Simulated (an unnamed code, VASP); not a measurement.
TiAl3 in VASP and in the unnamed code

```xyz
8
Lattice="3.9486 -0.0001 -0.0002 -0.0001 3.9488 0.0002 -0.0005 0.0004 7.8976" Properties=species:S:1:pos:R:3 pbc="T T T"
Ti    0.0000    0.0000   -0.0001
Ti   -0.0002    0.0002    3.9489
Al    1.9740    1.9746    3.9488
Al    1.9742    1.9744    0.0000
Al    1.9742    0.0001    1.9743
Al    1.9740    0.0002    5.9231
Al   -0.0002    1.9745    1.9745
Al   -0.0004    1.9747    5.9233
```

Alike in both runs: functional PBEsol; k mesh 8 × 8 × 4; occupations gaussian, width 0.15 eV; no spin polarisation.

The unnamed code relaxed the structure, and its values are those at the end. VASP's run is a single point on that final structure, the one shown.

|  | VASP | unnamed code |
| --- | --- | --- |
| version | VASP 6.6.1 | unnamed code |
| potentials or method | VASP PAW PBE potentials, release 64 (Ti_sv, Al) | scalar-relativistic, plane waves, PAW |
| plane-wave cutoff (eV) | 500 | 420 |
| valence electrons in the cell | 42 | 42 |

The unnamed code gave:

- gap on the k mesh at the Fermi level (eV): none
- pressure (GPa): 0.0

Estimate VASP's values.

gap on the k mesh at the Fermi level (eV): none; pressure (GPa): 0.1.

VASP's potentials were made for PBE, not for PBEsol. A gap of «none» marks a metal or a gap that the smearing closes.

How long it took:

- unnamed code: 139 s of wall time on 2 threads of an Arm Neoverse V1, started by `dft run input.yaml --threads 2 --pin off --max-ram 5120MiB --backend cpu --events-out ev --progress --plain --runs-dir out`.

Each run was timed once on a shared host, so it is rough. The unnamed code's time covers its whole relaxation, of 5 steps. The unnamed code was a development build. These times show the scale of the cost.
